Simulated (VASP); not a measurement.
## MgGaF5: single point with PBE

Crystal: MgGaF5.

```
CELL_PARAMETERS angstrom
0.00000 0.00000 3.59911
3.69155 -3.10998 1.79955
3.69155 3.10998 -1.79955
ATOMIC_POSITIONS crystal
Mg 0.00000 0.00000 0.00000
Ga 0.00000 0.50000 0.50000
F 0.00000 0.74000 0.74000
F 0.00000 0.26000 0.26000
F 0.50000 0.50000 0.50000
F 0.71000 0.79000 0.21000
F 0.29000 0.21000 0.79000
```

```json
{
  "Program": "VASP 6.6.1",
  "Task": "single point",
  "Functional": "PBE",
  "Potentials or basis": "VASP PAW PBE potentials, release 64 (Mg, Ga_d, F)",
  "Cutoff": "600 eV",
  "k mesh": "7 × 7 × 7",
  "Occupations": "fermi-dirac, width 0.014 eV",
  "Spin": "no spin polarisation",
  "Dipole correction": "no",
  "Further INCAR settings": "ALGO = Normal; EDIFF = 1e-06; NBANDS = 34"
}
```

```yaml
Pressure: 16.4 GPa
Largest_force: 3.039 eV/Å
Band_gap_on_the_k_mesh: 6.29 eV
```

Forces in eV/Å, atoms in the order of the input:
```
Mg   0.000  0.000  0.000
Ga   0.000  0.000  0.000
F    3.039  0.000  0.000
F   -3.039  0.000  0.000
F    0.000  0.000  0.000
F    0.000 -2.976  0.000
F    0.000  2.976  0.000
```

Stress tensor (GPa, compression positive):
```
18.46  0.00  0.00
 0.00 17.22  0.00
 0.00  0.00 13.65
```

Levels at points of the mesh, in eV from the valence-band top:
| k point | band 23 | band 24 | band 25 | band 26 | band 27 | band 28 |
| --- | --- | --- | --- | --- | --- | --- |
| (0.00, 0.00, 0.00) | -0.57 | -0.54 | 0.00 | 6.29 | 11.47 | 11.50 |

Run time: 3.2 min on 1 thread of Intel(R) Xeon(R) Platinum 8259CL CPU @ 2.50GHz (Skylake/Cascade Lake) (shared host), peak memory 0.35 GiB.

Caveat: the cell stands under pressure; forces of over 1 eV/Å act on the atoms, so gaps and moduli don't describe the material at rest. A k mesh can miss the band edges.
